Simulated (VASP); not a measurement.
BAs: single point with PBE

System: BAs, a slab with vacuum.

```
B As
1.0
     3.40054    0.00000    0.00000
     0.00000    4.80909    0.00000
     0.00000    0.00000   30.84245
B As
6 6
Cartesian
  0.0000 0.2325 11.5548
  1.7003 2.3438 12.8530
  3.4005 -0.0561 14.5851
  1.7003 2.3485 16.2573
  3.4005 -0.0609 17.9894
  1.7003 2.6369 19.2877
  1.7003 1.2304 11.0000
  0.0000 3.5228 12.8682
  1.7003 1.1428 14.5566
  0.0000 3.5473 16.2858
  1.7003 1.1182 17.9743
  3.4005 3.6347 19.8424
```

```json
{
  "Program": "VASP 6.6.1",
  "Task": "single point",
  "Functional": "PBE",
  "Potentials or basis": "VASP PAW PBE potentials, release 64 (B, As)",
  "Cutoff": "420 eV",
  "k mesh": "8 × 6 × 1",
  "Occupations": "gaussian, width 0.03 eV",
  "Spin": "no spin polarisation"
}
```

- Largest force: 0.067 eV/Å
- Band gap on the k mesh: 0.41 eV (least direct gap 1.57 eV)

Forces in eV/Å, atoms in the order of the input:
```
B    0.000 -0.017 -0.004
B    0.000 -0.001  0.000
B    0.000  0.000 -0.004
B    0.000  0.000  0.004
B    0.000 -0.001  0.000
B    0.000 -0.016  0.004
As   0.000  0.039 -0.055
As   0.000 -0.017  0.000
As   0.000 -0.004 -0.008
As   0.000 -0.005  0.009
As   0.000 -0.017  0.000
As   0.000  0.039  0.055
```

Levels at points of the mesh, in eV from the valence-band top:
```tsv
k point	band 21	band 22	band 23	band 24	band 25	band 26	band 27	band 28
(0.00, 0.00, 0.00)	-0.55	-0.39	-0.16	0.00	1.72	1.79	2.08	2.55
(0.50, 0.00, 0.00)	-2.47	-2.47	-1.16	-1.16	0.41	0.41	2.12	2.12
(0.00, 0.50, 0.00)	-1.53	-1.53	-0.90	-0.90	1.12	1.12	2.93	2.93
(0.50, 0.50, 0.00)	-1.74	-1.74	-0.93	-0.93	1.20	1.20	3.66	3.66
```

Wall time 13 min on 1 thread of Oxide Virtual Turin-like Processor, with other jobs on the host, peak memory 0.49 GiB.

Caveat: semilocal functionals underestimate gaps, and a narrow one can read as zero.
